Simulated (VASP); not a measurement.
Input of a VASP 6.6.1 run:

The input INCAR:

```
PREC = Accurate
ENCUT = 520
EDIFF = 1E-7
ISMEAR = -1
SIGMA = 0.05
LREAL = False
LASPH = True
NELM = 80
ALGO = Normal
ISIF = 2
LWAVE = False
LCHARG = True
GGA = RE
LELF = True
LVHAR = True
NBANDS = 36
```

The input KPOINTS:

```
Automatic mesh
0
Gamma
  12 12 3
```

The input POSCAR:

```
C
1.0
    2.4880133891      0.0000000000      0.0000000000
   -1.2440066945      2.1546827999      0.0000000000
    0.0000000000      0.0000000000     12.1887106107
C
12
Direct
    0.6666666667      0.3333333333      0.3541700000
    0.3333333333      0.6666666667      0.8541700000
    0.6666666667      0.3333333333      0.1458300000
    0.3333333333      0.6666666667      0.6458300000
    0.6666666667      0.3333333333      0.4791700000
    0.3333333333      0.6666666667      0.9791700000
    0.6666666667      0.3333333333      0.0208300000
    0.3333333333      0.6666666667      0.5208300000
    0.0000000000      0.0000000000      0.8125000000
    0.0000000000      0.0000000000      0.3125000000
    0.0000000000      0.0000000000      0.6875000000
    0.0000000000      0.0000000000      0.1875000000
```

Potentials or basis: VASP PAW PBE potentials, release 64 (C).

Command:

```bash
$ cat potpaw_PBE.64/C/POTCAR > POTCAR
$ mpirun -np 1 vasp_std > vasp.out
```

(1) Estimate the band gap on the k mesh.

(2) What does it give for the pressure?

(3) What does it give for the largest force?

Answers

(1) 4.48 eV (least direct gap 5.39 eV).

(2) 27.1 GPa.

(3) 0.355 eV/Å.

Caveat: the stress differs along the axes, from 24 to 33 GPa; the PAW data sets were made with another functional, which shifts forces and pressure a little.

Cost: the revPBE single point behind this (12 atoms in its input) took 75 s of wall time on one MPI rank of AMD EPYC 7R13 (Zen 3). The host was shared, so the time is rough.
